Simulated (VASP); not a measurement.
# C2S (Fm-3m) in VASP: a series of runs

Runs on C2S. Level: PBE. Tasks: relaxation of cell and atoms, single point.

All numbers are computed with VASP 6.6.1; they aren't measurements. Logs are shortened: lines on timing, memory, paths and dates and some standing lists are left out, and cuts for length are marked.

**1. The cell of the first run**

Symmetry: Fm-3m, No. 225, cubic system. Conventional cell: a = 4.862 Å, b = 4.862 Å, c = 4.862 Å, α = 90.00°, β = 90.00°, γ = 90.00°. C (site symmetry -43m) has 4 S at 2.11 Å and 6 C at 2.43 Å within 2.8 Å. S (site symmetry m-3m) has 8 C at 2.11 Å within 2.8 Å.

The cell was generated, and may not be a known phase.

**2. Relaxation of cell and atoms, PBE**

The input, INCAR:

```
PREC     = Accurate       # precision mode
ENCUT    = 600            # plane-wave cutoff, eV
EDIFF    = 1E-7           # SCF threshold, eV
ISMEAR   = 0              # smearing method
SIGMA    = 0.1            # smearing width, eV
LREAL    = F              # projectors in reciprocal space
LASPH    = T              # aspherical terms in the spheres
NELM     = 120            # most SCF steps
ALGO     = Normal         # electronic algorithm
ISIF     = 3              # what is computed and relaxed
LWAVE    = F              # write WAVECAR
LCHARG   = F              # write CHGCAR
GGA      = PE             # functional
IBRION   = 2              # ionic algorithm
NSW      = 100            # ionic steps
EDIFFG   = -0.01          # ionic threshold
GGA_COMPAT= F            
NELMIN   = 4
```

The input, KPOINTS:

```
regular mesh
0
Gamma
  16 16 16
```

The input, POSCAR:

```
C2S
1.0
    0.0000000000      2.4309137767      2.4309137767
    2.4309137767      0.0000000000      2.4309137767
    2.4309137767      2.4309137767      0.0000000000
C S
2 1
Direct
    0.2500000000      0.2500000000      0.2500000000
    0.7500000000      0.7500000000      0.7500000000
    0.0000000000      0.0000000000      0.0000000000
```

Potentials or basis: VASP PAW PBE potentials, release 64 (C, S).

Command:

```sh
$ cat potpaw_PBE.64/C/POTCAR potpaw_PBE.64/S/POTCAR > POTCAR
$ mpirun -np 1 vasp_std > vasp.out
```

OUTCAR:

```text
PREC = Accurate
   ENCUT = 600
   EDIFF = 1E-7
   ISMEAR = 0
   LREAL = F
   LASPH = T
   NELM = 120
   ISIF = 3
   GGA = PE
   IBRION = 2
   NSW = 100
   EDIFFG = -0.01
   NELMIN = 4

 ion  position               nearest neighbor table
   1  0.250  0.250  0.250-   3 2.11   3 2.11   3 2.11   3 2.11
   2  0.750  0.750  0.750-   3 2.11   3 2.11   3 2.11   3 2.11
   3  0.000  0.000  0.000-   2 2.11   2 2.11   2 2.11   1 2.11   1 2.11   1 2.11   2 2.11   1 2.11

  LATTYP: Found a face centered cubic cell.
 ALAT       =     4.8618275534

  Lattice vectors:

 A1 = (   0.0000000000,   2.4309137767,   2.4309137767)
 A2 = (   2.4309137767,   0.0000000000,   2.4309137767)
 A3 = (   2.4309137767,   2.4309137767,   0.0000000000)

Analysis of symmetry for initial positions (statically):
=====================================================================
 Subroutine PRICEL returns:
 Original cell was already a primitive cell.

 Routine SETGRP: Setting up the symmetry group for a
 face centered cubic supercell.

 Subroutine GETGRP returns: Found 48 space group operations
 (whereof 48 operations were pure point group operations)
 out of a pool of 48 trial point group operations.

The static configuration has the point symmetry O_h .

Analysis of symmetry for dynamics (positions and initial velocities):
=====================================================================
 Subroutine PRICEL returns:
 Original cell was already a primitive cell.

 Routine SETGRP: Setting up the symmetry group for a
 face centered cubic supercell.

 Subroutine GETGRP returns: Found 48 space group operations
 (whereof 48 operations were pure point group operations)
 out of a pool of 48 trial point group operations.

The dynamic configuration has the point symmetry O_h .

 Subroutine INISYM returns: Found 48 space group operations
 (whereof 48 operations are pure point group operations),
 and found     1 'primitive' translations

----------------------------------------------------------------------------------------

                                     Primitive cell

  volume of cell :      28.7302

  direct lattice vectors                    reciprocal lattice vectors
     0.000000000  2.430913777  2.430913777    -0.205683972  0.205683972  0.205683972
     2.430913777  0.000000000  2.430913777     0.205683972 -0.205683972  0.205683972
     2.430913777  2.430913777  0.000000000     0.205683972  0.205683972 -0.205683972

  length of vectors
     3.437831232  3.437831232  3.437831232     0.356255089  0.356255089  0.356255089

  position of ions in fractional coordinates (direct lattice)
     0.250000000  0.250000000  0.250000000
     0.750000000  0.750000000  0.750000000
     0.000000000  0.000000000  0.000000000

  ion indices of the primitive-cell ions
   primitive index   ion index
                 1           1
                 2           2
                 3           3

----------------------------------------------------------------------------------------

 KPOINTS: regular mesh

Automatic generation of k-mesh.
 Grid dimensions read from file:
 generate k-points for:   16   16   16

 Generating k-lattice:

  Cartesian coordinates                     Fractional coordinates (reciprocal lattice)
    -0.012855248  0.012855248  0.012855248     0.062500000  0.000000000  0.000000000
     0.012855248 -0.012855248  0.012855248     0.000000000  0.062500000  0.000000000
     0.012855248  0.012855248 -0.012855248     0.000000000  0.000000000  0.062500000

  Length of vectors
     0.022265943  0.022265943  0.022265943

[... 58 lines left out ...]
   NFREE  =      1    steps in history (QN), initial steepest desc. (CG)
   ISIF   =      3    stress and relaxation
   ISYM   =      2    0-nonsym 1-usesym 2-fastsym
   POTIM  = 0.5000    time-step for ionic-motion
   TEBEG  =    0.0;   TEEND  =   0.0 temperature during run
   PSTRESS=    0.0 pullay stress
   NELECT =      14.0000    total number of electrons
   NUPDOWN=      -1.0000    fix difference up-down
   EMIN   =  10.00;   EMAX   =-10.00  energy-range for DOS
   EFERMI =   0.00;   METHOD = LEGACY
   ISMEAR =     0;   SIGMA  =   0.10  broadening in eV -4-tet -1-fermi 0-gaus
   EFERMI_NEDOS =   21; number of points for ismear=-14 and -15
   IALGO  =     38    algorithm
   IMIX   =      4    mixing-type and parameters
     AMIX     =   0.40;   BMIX     =  1.00
     AMIX_MAG =   1.60;   BMIX_MAG =  1.00
  volume/ion in A,a.u.               =       9.58        64.63
  Fermi-wavevector in a.u.,A,eV,Ry     =   1.288263  2.434465 22.580531  1.659622
  Thomas-Fermi vector in A             =   2.420228
   LORBIT       =      0    0 simple, 1 ext, 2 COOP (PROOUT), +10 PAW based schemes
   GGA     = PE    functional components
   LHFCALC =     F    Hartree Fock is set to
   AEXX    =    0.0000 exact exchange contribution
   IVDW    =     0    specifies the selected vdW correction
   LEPSILON=     F    determine dielectric tensor
   LRPA    =     F    only Hartree local field effects (RPA)
 conjugate gradient relaxation of ions
 non-spin polarized calculation
 Gauss-broadening in eV      SIGMA  =   0.10
  energy-cutoff  :      600.00
  volume of cell :       28.73
 maximum number of plane-waves:       982
   NGX = 13   NGY = 13   NGZ = 13

--------------------------------------- Ionic step        1  -------------------------------------------

 number of electron      13.9999999 magnetization

 Free energy of the ion-electron system (eV)
  ---------------------------------------------------
  ext. energy  EPLUGINS =         0.00000000
  ---------------------------------------------------
  free energy    TOTEN  =       -13.08417519 eV

  energy without entropy =      -13.07553209  energy(sigma->0) =      -13.07985364

------------------------ aborting loop because EDIFF is reached ----------------------------------------

  FORCE on cell =-STRESS in cart. coord.  units (eV):
  Direction    XX          YY          ZZ          XY          YZ          ZX
  --------------------------------------------------------------------------------------
  -------------------------------------------------------------------------------------
  Total        0.2053024      0.2053024      0.2053024     -0.0000000      0.0000000     -0.0000000
  in kB       11.4489582     11.4489582     11.4489582     -0.0000000      0.0000000     -0.0000000
  external PRESSURE =      11.4489582 kB  Pullay stress =       0.0000000 kB

 VOLUME and BASIS-vectors are now :
 -----------------------------------------------------------------------------
  energy-cutoff  :      600.00
  volume of cell :       28.73
      direct lattice vectors                 reciprocal lattice vectors
     0.000000000  2.430913777  2.430913777    -0.205683972  0.205683972  0.205683972
     2.430913777  0.000000000  2.430913777     0.205683972 -0.205683972  0.205683972
     2.430913777  2.430913777  0.000000000     0.205683972  0.205683972 -0.205683972

 POSITION                                       TOTAL-FORCE (eV/Angst)
 -----------------------------------------------------------------------------------
      1.21546      1.21546      1.21546         0.000000      0.000000     -0.000000
      3.64637      3.64637      3.64637        -0.000000     -0.000000      0.000000
      0.00000      0.00000      0.00000         0.000000     -0.000000     -0.000000
 -----------------------------------------------------------------------------------
    total drift:                                0.000000      0.000000      0.000000

  FREE ENERGIE OF THE ION-ELECTRON SYSTEM (eV)
  ---------------------------------------------------
  free  energy   TOTEN  =       -13.0841751910 eV

  energy  without entropy=      -13.0755320911  energy(sigma->0) =      -13.07985364

--------------------------------------- Ionic step        2  -------------------------------------------

 number of electron      13.9999999 magnetization

 Free energy of the ion-electron system (eV)
  ---------------------------------------------------
  ext. energy  EPLUGINS =         0.00000000
  ---------------------------------------------------
  free energy    TOTEN  =       -13.08523339 eV

  energy without entropy =      -13.07641229  energy(sigma->0) =      -13.08082284

 E-fermi :   8.6004     XC(G=0): -11.8504

 val. band max:        8.5770804496   @ k =  -0.1875   0.3125   0.1250
 cond. band min:       8.6015133460   @ k =   0.5000   0.2500   0.0625
 fundamental gap:      0.0244328964
 Fermi energy:         8.6004322778

 k-point     1 :       0.0000    0.0000    0.0000
  band No.  band energies     occupation
      1     -11.0110      2.00000
      2       3.0331      2.00000
      3       4.3811      2.00000
      4       4.3811      2.00000
      5       4.3811      2.00000
      6       4.9255      2.00000
      7       4.9255      2.00000
      8       4.9255      2.00000
      9       5.0287      2.00000
     10      12.0665      0.00000
     11      12.0665      0.00000
[... 309 lines left out ...]
 k-point    24 :      -0.0625    0.0625    0.0000
  band No.  band energies     occupation
      1     -10.8572      2.00000
      2       2.0281      2.00000
      3       2.4406      2.00000
      4       3.9914      2.00000
      5       4.2353      2.00000
      6       4.9594      2.00000
      7       5.0771      2.00000
      8       6.4574      2.00000
      9       6.9841      2.00000
     10      11.7303      0.00000
     11      11.8834      0.00000

 [... further k-points ...]
[... 5 lines left out ...]
  --------------------------------------------------------------------------------------
  -------------------------------------------------------------------------------------
  Total        0.0087508      0.0087508      0.0087508      0.0000000      0.0000000     -0.0000000
  in kB        0.4831992      0.4831992      0.4831992      0.0000000      0.0000000     -0.0000000
  external PRESSURE =       0.4831992 kB  Pullay stress =       0.0000000 kB

 VOLUME and BASIS-vectors are now :
 -----------------------------------------------------------------------------
  energy-cutoff  :      600.00
  volume of cell :       29.02
      direct lattice vectors                 reciprocal lattice vectors
    -0.000000000  2.438939303  2.438939303    -0.205007152  0.205007152  0.205007152
     2.438939303  0.000000000  2.438939303     0.205007152 -0.205007152  0.205007152
     2.438939303  2.438939303 -0.000000000     0.205007152  0.205007152 -0.205007152

 POSITION                                       TOTAL-FORCE (eV/Angst)
 -----------------------------------------------------------------------------------
      1.21947      1.21947      1.21947        -0.000000     -0.000000     -0.000000
      3.65841      3.65841      3.65841         0.000000      0.000000      0.000000
     -0.00000      2.43894      2.43894         0.000000     -0.000000      0.000000
 -----------------------------------------------------------------------------------
    total drift:                               -0.000000     -0.000000      0.000000

  FREE ENERGIE OF THE ION-ELECTRON SYSTEM (eV)
  ---------------------------------------------------
  free  energy   TOTEN  =       -13.0852333897 eV

  energy  without entropy=      -13.0764122889  energy(sigma->0) =      -13.08082284

 reached required accuracy - stopping structural energy minimisation
```

Wall time 75 s (1 thread of Intel Xeon (Emerald Rapids), shared host); peak memory 0.19 GiB.

Results:

* Free energy: -13.0852 eV
* Relaxed volume: 9.67 Å³/atom
* Relaxed cell: a = 3.449 Å, b = 3.449 Å, c = 3.449 Å, α = 60.00°, β = 60.00°, γ = 60.00°
* Space group after relaxing (to 0.1 Å): Fm-3m (No. 225)
* Energy gained by relaxing: 0.4 meV/atom
* Ionic steps: 2
* Pressure after relaxing: 0.0 GPa
* Band gap on the k mesh: zero (bands 7 and 8 overlap by 5.84 eV)

The path:
```csv
step,energy change (eV),largest force (eV/Å),pressure (GPa),volume (Å³)
1,0.0000,0.0000,1.14,28.73
2,-0.0011,0.0000,0.05,29.02
```

Final structure:
```
C S
1.0
     0.00000    2.43894    2.43894
     2.43894    0.00000    2.43894
     2.43894    2.43894    0.00000
C S
2 1
Direct
  0.25000 0.25000 0.25000
  0.75000 0.75000 0.75000
  0.00000 0.00000 0.00000
```

**3. Single point, PBE**

This run uses another cell than the first one, of 9.68 Å³/atom.

The input, INCAR:

```
ALGO = Normal
EDIFF = 1E-6
ENCUT = 600
GGA = PE
GGA_COMPAT = F
ISIF = 2
ISMEAR = 0
LASPH = T
LCHARG = T
LELF = T
LREAL = F
LVHAR = T
LWAVE = F
NBANDS = 14
NELM = 120
PREC = Accurate
SIGMA = 0.1
```

The input, KPOINTS:

```
k-points
0
Gamma
  16 16 16
```

The input, POSCAR:

```
C2S
1.0
    0.0000000000      2.4392988413      2.4392988413
    2.4392988413      0.0000000000      2.4392988413
    2.4392988413      2.4392988413      0.0000000000
C S
2 1
Direct
    0.2500000000      0.2500000000      0.2500000000
    0.7500000000      0.7500000000      0.7500000000
    0.0000000000      0.0000000000      0.0000000000
```

Potentials or basis: VASP PAW PBE potentials, release 64 (C, S).

Command:

```sh
$ cat potpaw_PBE.64/C/POTCAR potpaw_PBE.64/S/POTCAR > POTCAR
$ mpirun -np 1 vasp_std > vasp.out
```

OUTCAR:

```text
EDIFF = 1E-6
   ENCUT = 600
   GGA = PE
   ISIF = 2
   ISMEAR = 0
   LASPH = T
   LREAL = F
   NELM = 120
   PREC = Accurate

 ion  position               nearest neighbor table
   1  0.250  0.250  0.250-   3 2.11   3 2.11   3 2.11   3 2.11
   2  0.750  0.750  0.750-   3 2.11   3 2.11   3 2.11   3 2.11
   3  0.000  0.000  0.000-   2 2.11   2 2.11   2 2.11   1 2.11   2 2.11   1 2.11   1 2.11   1 2.11

  LATTYP: Found a face centered cubic cell.
 ALAT       =     4.8785976826

  Lattice vectors:

 A1 = (   0.0000000000,   2.4392988413,   2.4392988413)
 A2 = (   2.4392988413,   0.0000000000,   2.4392988413)
 A3 = (   2.4392988413,   2.4392988413,   0.0000000000)

Analysis of symmetry for initial positions (statically):
=====================================================================
 Subroutine PRICEL returns:
 Original cell was already a primitive cell.

 Routine SETGRP: Setting up the symmetry group for a
 face centered cubic supercell.

 Subroutine GETGRP returns: Found 48 space group operations
 (whereof 48 operations were pure point group operations)
[... 172 lines left out ...]

 k-point     1 :       0.0000    0.0000    0.0000
  band No.  band energies     occupation
      1     -11.0120      2.00000
      2       3.0252      2.00000
      3       4.3764      2.00000
      4       4.3764      2.00000
      5       4.3764      2.00000
      6       4.9216      2.00000
      7       4.9216      2.00000
      8       4.9216      2.00000
      9       5.0184      2.00000
     10      12.0595      0.00000
     11      12.0595      0.00000
     12      12.0595      0.00000
     13      17.5175      0.00000
     14      17.5175      0.00000
[... 377 lines left out ...]
      1     -10.8583      2.00000
      2       2.0223      2.00000
      3       2.4354      2.00000
      4       3.9859      2.00000
      5       4.2307      2.00000
      6       4.9533      2.00000
      7       5.0732      2.00000
      8       6.4522      2.00000
      9       6.9767      2.00000
     10      11.7237      0.00000
     11      11.8764      0.00000
     12      12.3191      0.00000
     13      17.8735      0.00000
     14      18.2297      0.00000

 [... further k-points ...]
[... 5 lines left out ...]
  --------------------------------------------------------------------------------------
  -------------------------------------------------------------------------------------
  Total       -0.0029761     -0.0029761     -0.0029761     -0.0000000      0.0000000      0.0000000
  in kB       -0.1642626     -0.1642626     -0.1642626     -0.0000000      0.0000000      0.0000000
  external PRESSURE =      -0.1642626 kB  Pullay stress =       0.0000000 kB

 VOLUME and BASIS-vectors are now :
 -----------------------------------------------------------------------------
  energy-cutoff  :      600.00
  volume of cell :       29.03
      direct lattice vectors                 reciprocal lattice vectors
     0.000000000  2.439298841  2.439298841    -0.204976935  0.204976935  0.204976935
     2.439298841  0.000000000  2.439298841     0.204976935 -0.204976935  0.204976935
     2.439298841  2.439298841  0.000000000     0.204976935  0.204976935 -0.204976935

 POSITION                                       TOTAL-FORCE (eV/Angst)
 -----------------------------------------------------------------------------------
      1.21965      1.21965      1.21965        -0.000000     -0.000000     -0.000000
      3.65895      3.65895      3.65895         0.000000      0.000000      0.000000
      0.00000      0.00000      0.00000         0.000000      0.000000      0.000000
 -----------------------------------------------------------------------------------
    total drift:                                0.000000     -0.000000      0.000000

  FREE ENERGIE OF THE ION-ELECTRON SYSTEM (eV)
  ---------------------------------------------------
  free  energy   TOTEN  =       -13.0855508806 eV

  energy  without entropy=      -13.0767202530  energy(sigma->0) =      -13.08113557
```

OSZICAR:

```text
N       E                     dE             d eps       ncg     rms          rms(c)
DAV:   1     0.327806695642E+02    0.32781E+02   -0.73927E+03  4060   0.101E+03
DAV:   2    -0.116832689767E+02   -0.44464E+02   -0.40015E+02  5460   0.167E+02
DAV:   3    -0.134956657698E+02   -0.18124E+01   -0.17797E+01  4972   0.288E+01
DAV:   4    -0.135084720895E+02   -0.12806E-01   -0.12799E-01  4972   0.281E+00
DAV:   5    -0.135086043465E+02   -0.13226E-03   -0.13224E-03  5098   0.280E-01    0.207E+01
DAV:   6    -0.130797218230E+02    0.42888E+00   -0.72873E-01  4300   0.627E+00    0.143E+01
DAV:   7    -0.130858624641E+02   -0.61406E-02   -0.12552E-01  4720   0.242E+00    0.675E+00
DAV:   8    -0.130856814309E+02    0.18103E-03   -0.35047E-03  5272   0.503E-01    0.576E-01
DAV:   9    -0.130854984686E+02    0.18296E-03   -0.60193E-04  4990   0.214E-01    0.133E-01
DAV:  10    -0.130855517116E+02   -0.53243E-04   -0.12270E-04  4786   0.855E-02    0.704E-02
DAV:  11    -0.130855508806E+02    0.83096E-06   -0.42495E-06  4708   0.156E-02
   1 F= -.13085551E+02 E0= -.13081136E+02  d E =-.883063E-02
```

It took 38 s on 1 thread of Intel Xeon (Emerald Rapids), shared host; peak memory 0.2 GiB.

What came out:

```
Free energy            : -13.0856 eV
Pressure               : 0.0 GPa
Band gap on the k mesh : zero (bands 7 and 8 overlap by 5.84 eV)
```

Levels at points of the mesh, in eV from the Fermi level:
| k point | band 4 | band 5 | band 6 | band 7 | band 8 | band 9 | band 10 | band 11 |
| --- | --- | --- | --- | --- | --- | --- | --- | --- |
| (0.00, 0.00, 0.00) | -4.22 | -4.22 | -3.67 | -3.67 | -3.67 | -3.58 | 3.47 | 3.47 |
| (0.50, 0.00, 0.00) | -6.20 | -6.20 | -2.38 | -2.38 | -1.14 | 3.44 | 5.24 | 5.24 |
| (0.50, 0.50, 0.00) | -8.42 | -8.42 | -2.61 | 2.17 | 2.17 | 3.83 | 4.35 | 6.18 |

(Part 1 of 2 ends here.)

The gap in the log of VASP goes by the Fermi energy; the results here count the filled bands.